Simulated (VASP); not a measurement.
# GaP (R3m) in VASP: single point with PBEsol

Aim: the single point of GaP with PBEsol.

Everything below comes from runs of VASP 6.6.1. Logs are shortened: lines on timing, memory, paths and dates and some standing lists are left out, and cuts for length are marked.

## 1. The cell of the first run

Symmetry: R3m, No. 160, trigonal system. Conventional cell: a = 3.674 Å, b = 3.674 Å, c = 9.565 Å, α = 90.00°, β = 90.00°, γ = 120.00°. Within 2.9 Å of Ga (site symmetry 3m) lie 4 P at 2.23 to 2.51 Å. Within 2.9 Å of P (site symmetry 3m) lie 4 Ga at 2.23 to 2.51 Å.

## 2. Single point, PBEsol (strained and its atoms moved)

INCAR reads:

```
SYSTEM = GaP
  PREC = Accurate
  ENCUT = 500
  EDIFF = 1E-6
  ISMEAR = 0
  SIGMA = 0.02
  LREAL = .False.
  LASPH = .True.
  NELM = 120
  ALGO = Normal
  ISIF = 2
  LWAVE = .False.
  LCHARG = .False.
  GGA = PS
  NBANDS = 16
  GGA_COMPAT = .False.
```

KPOINTS reads:

```
Automatic mesh
0
Gamma
  8 8 8
  0 0 0
```

POSCAR reads:

```
GaP
1.0
    0.1090100000      2.7066092900      2.7066092900
    2.7066092900      0.1090100000      2.7066092900
    2.7066092900      2.7066092900      0.1090100000
Ga P
1 1
Direct
    0.0063555667      0.0063555667      0.0063555667
    0.7436444333      0.7436444333      0.7436444333
```

Potentials or basis: VASP PAW PBE potentials, release 64 (Ga_d, P).

Run with:

```console
$ cat potpaw_PBE.64/Ga_d/POTCAR potpaw_PBE.64/P/POTCAR > POTCAR
$ mpirun -np 1 vasp_std > vasp.out
```

OUTCAR:

```text
SYSTEM = GaP
   PREC = Accurate
   ENCUT = 500
   EDIFF = 1E-6
   ISMEAR = 0
   LREAL = .False.
   LASPH = .True.
   NELM = 120
   ISIF = 2
   GGA = PS

 ion  position               nearest neighbor table
   1  0.006  0.006  0.006-   2 2.23   2 2.23   2 2.23   2 2.51
   2  0.744  0.744  0.744-   1 2.23   1 2.23   1 2.23   1 2.51

  LATTYP: Found a trigonal (rhomboedric) cell.
 ALAT       =     3.8292755030
 COS(alpha) =     0.5398376450

  Lattice vectors:

 A1 = (   0.1090100000,   2.7066092900,   2.7066092900)
 A2 = (   2.7066092900,   0.1090100000,   2.7066092900)
 A3 = (   2.7066092900,   2.7066092900,   0.1090100000)

Analysis of symmetry for initial positions (statically):
=====================================================================
 Subroutine PRICEL returns:
 Original cell was already a primitive cell.

 Routine SETGRP: Setting up the symmetry group for a
 trigonal (rhombohedral) supercell.

 Subroutine GETGRP returns: Found  6 space group operations
 (whereof  6 operations were pure point group operations)
 out of a pool of 12 trial point group operations.

The static configuration has the point symmetry C_3v.

Analysis of symmetry for dynamics (positions and initial velocities):
=====================================================================
 Subroutine PRICEL returns:
 Original cell was already a primitive cell.

 Routine SETGRP: Setting up the symmetry group for a
 trigonal (rhombohedral) supercell.

 Subroutine GETGRP returns: Found  6 space group operations
 (whereof  6 operations were pure point group operations)
 out of a pool of 12 trial point group operations.

The dynamic configuration has the point symmetry C_3v.

 Subroutine INISYM returns: Found  6 space group operations
 (whereof  6 operations are pure point group operations),
 and found     1 'primitive' translations

----------------------------------------------------------------------------------------

                                     Primitive cell

  volume of cell :      37.2614

  direct lattice vectors                    reciprocal lattice vectors
     0.109010000  2.706609290  2.706609290    -0.196285128  0.188685719  0.188685719
     2.706609290  0.109010000  2.706609290     0.188685719 -0.196285128  0.188685719
     2.706609290  2.706609290  0.109010000     0.188685719  0.188685719 -0.196285128

  length of vectors
     3.829275503  3.829275503  3.829275503     0.331258891  0.331258891  0.331258891

  position of ions in fractional coordinates (direct lattice)
     0.006355567  0.006355567  0.006355567
     0.743644433  0.743644433  0.743644433

  ion indices of the primitive-cell ions
   primitive index   ion index
[... 71 lines left out ...]
   LASPH  =      T    aspherical Exc in radial PAW
   ENCUT  =  500.0 eV  36.75 Ry    6.06 a.u.   6.98  6.98  6.98*2*pi/ulx,y,z
   NELM   =    120;   NELMIN=  2; NELMDL= -5     # of ELM steps
   EDIFF  = 0.1E-05   stopping-criterion for ELM
   LREAL  =      F    real-space projection
   EDIFFG = 0.1E-04   stopping-criterion for IOM
   NSW    =      0    number of steps for IOM
   IBRION =     -1    ionic relax: 0-MD 1-quasi-New 2-CG
   NFREE  =      0    steps in history (QN), initial steepest desc. (CG)
   ISIF   =      2    stress and relaxation
   ISYM   =      2    0-nonsym 1-usesym 2-fastsym
   POTIM  = 0.5000    time-step for ionic-motion
   TEBEG  =    0.0;   TEEND  =   0.0 temperature during run
   PSTRESS=    0.0 pullay stress
   NELECT =      18.0000    total number of electrons
   NUPDOWN=      -1.0000    fix difference up-down
   EMIN   =  10.00;   EMAX   =-10.00  energy-range for DOS
   EFERMI =   0.00;   METHOD = LEGACY
   ISMEAR =     0;   SIGMA  =   0.02  broadening in eV -4-tet -1-fermi 0-gaus
   EFERMI_NEDOS =   21; number of points for ismear=-14 and -15
   IALGO  =     38    algorithm
   IMIX   =      4    mixing-type and parameters
     AMIX     =   0.40;   BMIX     =  1.00
     AMIX_MAG =   1.60;   BMIX_MAG =  1.00
  volume/ion in A,a.u.               =      18.63       125.73
  Fermi-wavevector in a.u.,A,eV,Ry     =   1.284535  2.427420 22.450040  1.650031
  Thomas-Fermi vector in A             =   2.416723
   LORBIT       =      0    0 simple, 1 ext, 2 COOP (PROOUT), +10 PAW based schemes
   GGA     = PS    functional components
   LHFCALC =     F    Hartree Fock is set to
   AEXX    =    0.0000 exact exchange contribution
   IVDW    =     0    specifies the selected vdW correction
   LEPSILON=     F    determine dielectric tensor
   LRPA    =     F    only Hartree local field effects (RPA)
 non-spin polarized calculation
 Gauss-broadening in eV      SIGMA  =   0.02
  energy-cutoff  :      500.00
  volume of cell :       37.26
 maximum number of plane-waves:       990
   NGX = 13   NGY = 13   NGZ = 13

 number of electron      18.0000000 magnetization

 Free energy of the ion-electron system (eV)
  ---------------------------------------------------
  ext. energy  EPLUGINS =         0.00000000
  ---------------------------------------------------
  free energy    TOTEN  =        -9.65735215 eV

  energy without entropy =       -9.65735215  energy(sigma->0) =       -9.65735215

 E-fermi :   5.6673     XC(G=0): -10.3923

 val. band max:        5.5478006860   @ k =   0.0000   0.0000   0.0000
 cond. band min:       6.7403807331   @ k =   0.5000   0.5000  -0.0000
 fundamental gap:      1.1925800471
 Fermi energy:         5.6673097424

 k-point     1 :       0.0000    0.0000    0.0000
  band No.  band energies     occupation
      1      -9.3486      2.00000
      2      -9.3486      2.00000
      3      -9.3446      2.00000
      4      -9.1963      2.00000
      5      -9.1963      2.00000
      6      -7.7487      2.00000
[... 433 lines left out ...]
      3      -9.2930      2.00000
      4      -9.1972      2.00000
      5      -9.1957      2.00000
      6      -6.4562      2.00000
[... 8 lines left out ...]
     15      15.6815      0.00000
     16      16.6925      0.00000

 [... further k-points ...]
[... 5 lines left out ...]
  --------------------------------------------------------------------------------------
  -------------------------------------------------------------------------------------
  Total        2.3406367      2.3406367      2.3406367     -1.4615817     -1.4615817     -1.4615817
  in kB      100.6435405    100.6435405    100.6435405    -62.8456175    -62.8456175    -62.8456175
  external PRESSURE =     100.6435405 kB  Pullay stress =       0.0000000 kB

 VOLUME and BASIS-vectors are now :
 -----------------------------------------------------------------------------
  energy-cutoff  :      500.00
  volume of cell :       37.26
      direct lattice vectors                 reciprocal lattice vectors
     0.109010000  2.706609290  2.706609290    -0.196285128  0.188685719  0.188685719
     2.706609290  0.109010000  2.706609290     0.188685719 -0.196285128  0.188685719
     2.706609290  2.706609290  0.109010000     0.188685719  0.188685719 -0.196285128

 POSITION                                       TOTAL-FORCE (eV/Angst)
 -----------------------------------------------------------------------------------
      0.03510      0.03510      0.03510        -0.870404     -0.870404     -0.870404
      4.10657      4.10657      4.10657         0.870404      0.870404      0.870404
 -----------------------------------------------------------------------------------
    total drift:                               -0.000186     -0.000186     -0.000186

  FREE ENERGIE OF THE ION-ELECTRON SYSTEM (eV)
  ---------------------------------------------------
  free  energy   TOTEN  =        -9.6573521529 eV

  energy  without entropy=       -9.6573521529  energy(sigma->0) =       -9.65735215
```

OSZICAR:

```text
N       E                     dE             d eps       ncg     rms          rms(c)
DAV:   1     0.802054833043E+02    0.80205E+02   -0.87651E+03  2152   0.165E+03
DAV:   2    -0.365256218796E+01   -0.83858E+02   -0.79177E+02  2400   0.313E+02
DAV:   3    -0.990765567710E+01   -0.62551E+01   -0.62327E+01  2632   0.660E+01
DAV:   4    -0.100066456258E+02   -0.98990E-01   -0.98967E-01  2568   0.880E+00
DAV:   5    -0.100085469213E+02   -0.19013E-02   -0.19012E-02  2720   0.112E+00    0.472E+00
DAV:   6    -0.971111139768E+01    0.29744E+00   -0.40007E-01  3288   0.135E+01    0.303E+00
DAV:   7    -0.965999112337E+01    0.51120E-01   -0.11407E-01  2944   0.291E+00    0.109E+00
DAV:   8    -0.965719683837E+01    0.27943E-02   -0.14988E-02  2304   0.142E+00    0.301E-01
DAV:   9    -0.965732568162E+01   -0.12884E-03   -0.11853E-03  3056   0.380E-01    0.610E-02
DAV:  10    -0.965732801295E+01   -0.23313E-05   -0.82618E-05  2888   0.136E-01    0.264E-02
DAV:  11    -0.965735235945E+01   -0.24346E-04   -0.32269E-05  2456   0.569E-02    0.109E-02
DAV:  12    -0.965735215291E+01    0.20653E-06   -0.18588E-06  2160   0.150E-02
   1 F= -.96573522E+01 E0= -.96573522E+01  d E =-.685884E-20
```

stdout:

```text
POSCAR found type information on POSCAR GaP
 POSCAR found :  2 types and       2 ions
 scaLAPACK will be used
 -----------------------------------------------------------------------------
|                                                                             |
|                                                                             |
|     You enforced a specific xc type in the INCAR file but a different       |
|     I HOPE YOU KNOW WHAT YOU ARE DOING!                                     |
|                                                                             |
 -----------------------------------------------------------------------------

 LDA part: xc-table for (Slater+PW92), standard interpolation
 POSCAR, INCAR and KPOINTS ok, starting setup
 FFT: planning ... GRIDC
 FFT: planning ... GRID_SOFT
 FFT: planning ... GRID
 WAVECAR not read
 entering main loop
```

It took 48 s on 1 thread of AMD EPYC 7R13, shared host; peak memory 0.15 GiB.

Results:

```
Free energy            : -9.6574 eV
Pressure               : 10.1 GPa
Largest force          : 1.508 eV/Å
Band gap on the k mesh : 1.19 eV, indirect (least direct gap 2.05 eV)
```

Forces in eV/Å, atoms in the order of the input:
```
Ga  -0.870 -0.870 -0.870
P    0.870  0.870  0.870
```

Stress tensor (GPa, compression positive):
```
10.06 -6.28 -6.28
-6.28 10.06 -6.28
-6.28 -6.28 10.06
```

Levels at points of the mesh, in eV from the valence-band top:
| k point | band 7 | band 8 | band 9 | band 10 | band 11 | band 12 |
| --- | --- | --- | --- | --- | --- | --- |
| (0.00, 0.00, 0.00) | -0.24 | -0.24 | 0.00 | 2.05 | 3.38 | 4.09 |
| (0.50, 0.00, 0.00) | -7.50 | -1.75 | -1.12 | 1.58 | 3.82 | 5.26 |
| (0.50, 0.50, 0.00) | -7.36 | -3.16 | -3.02 | 1.19 | 1.56 | 10.58 |
| (0.50, 0.50, 0.50) | -6.82 | -1.13 | -1.13 | 2.16 | 4.58 | 4.58 |

Caveat: the cell differs from its parent crystal (strained and its atoms moved); the PAW data sets were made with another functional, which shifts forces and pressure a little. A k mesh can miss the band edges.
